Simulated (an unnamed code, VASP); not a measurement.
Sr2Y in VASP and in the unnamed code

```xyz
6
Lattice="0.0000 5.1857 5.1857 5.1857 0.0000 5.1857 5.1857 5.1857 0.0000" Properties=species:S:1:pos:R:3 pbc="T T T"
Sr    1.2964    1.2964    1.2964
Sr    1.2964    3.8893    3.8893
Sr    3.8893    3.8893    1.2964
Sr    3.8893    1.2964    3.8893
Y     5.1857    5.1857    5.1857
Y     7.7785    7.7785    7.7785
```

Alike in both runs: functional r2SCAN; k mesh 6 × 6 × 6; occupations gaussian, width 0.1 eV; no spin polarisation.

The unnamed code relaxed the structure, and its values are those at the end. VASP's run is a single point on that final structure, the one shown.

|  | VASP | unnamed code |
| --- | --- | --- |
| version | VASP 6.6.1 | unnamed code |
| potentials or method | VASP PAW PBE potentials, release 64 (Sr_sv, Y_sv) | scalar-relativistic, plane waves, PAW |
| plane-wave cutoff (eV) | 520 | 500 |
| valence electrons in the cell | 62 | 62 |

```tsv
	VASP	unnamed code	unnamed code less VASP
gap on the k mesh at the Fermi level (eV)	none	none	-
pressure (GPa)	0.0	0.0	-0.02
```

VASP's potentials were made for PBE, not for r2SCAN. A gap of «none» marks a metal or a gap that the smearing closes.

How long it took:

|  | VASP | unnamed code |
| --- | --- | --- |
| wall time | not given | 69 s |
| run on | 1 core | 1 thread |
| processor | virtual AMD Turin | Arm Neoverse V1 |
| launch command | `mpirun -np 1 vasp_std > vasp.out` | `dft run input.yaml --threads 1 --pin off --max-ram 2560MiB --backend cpu --events-out ev --progress --plain --runs-dir out` |

Each time is that of a single run on a host shared with other jobs, which can slow it. The unnamed code's time covers its whole relaxation, of 2 steps. The unnamed code was a development build.
